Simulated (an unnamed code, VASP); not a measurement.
**Te2Mo in VASP and in the unnamed code**

```
Mo Te
1.0
     3.47233    0.00000    0.00000
    -1.73616    3.00712    0.00000
     0.00000    0.00000   31.53418
Mo Te
1 2
Direct
  0.33333 0.66667 0.28540
  0.66667 0.33333 0.34318
  0.66667 0.33333 0.22763
```

Change from the starting cell: hydrostatic strain -2.5%.

Alike in both runs: task single point; functional PBE; k mesh 12 × 12 × 1; occupations fermi-dirac, width 0.02 eV; no spin polarisation.

|  | VASP | unnamed code |
| --- | --- | --- |
| version | VASP 6.6.1 | unnamed code |
| potentials or method | VASP PAW PBE potentials, release 64 (Mo_sv, Te) | plane waves, PAW |
| plane-wave cutoff (eV) | 520 | 420 |
| valence electrons in the cell | 26 | 46 |

The unnamed code gave:

| Quantity | Value |
| --- | --- |
| gap on the k mesh at the Fermi level (eV) | 1.26 |
| rms of the force components (eV/Å) | 0.114 |

Task: Which values does VASP return?

Result: gap on the k mesh at the Fermi level (eV): 1.26; rms of the force components (eV/Å): 0.120.

Atom by atom the forces differ by 0.006 eV/Å (rms over components). VASP's potentials hold 26 valence electrons a cell and the unnamed code's 46, so a difference there can come from the potentials and not from the codes.

Neither program's run includes spin-orbit coupling.

Run times:

|  | VASP | unnamed code |
| --- | --- | --- |
| wall time | not given | 4.7 s |
| run on | 1 core | 4 threads |
| processor | Intel Xeon 6975P-C (Granite Rapids) | Arm Neoverse V2 |
| launch command | `mpirun -np 1 vasp_std > vasp.out` | `dft run input.yaml --threads 4 --pin off --max-ram 5529MiB --backend cpu --events-out ev --progress --plain --runs-dir out` |

Each time is that of a single run on a shared host, so it is rough. A time includes anything else that the run computed. The unnamed code was a development build.
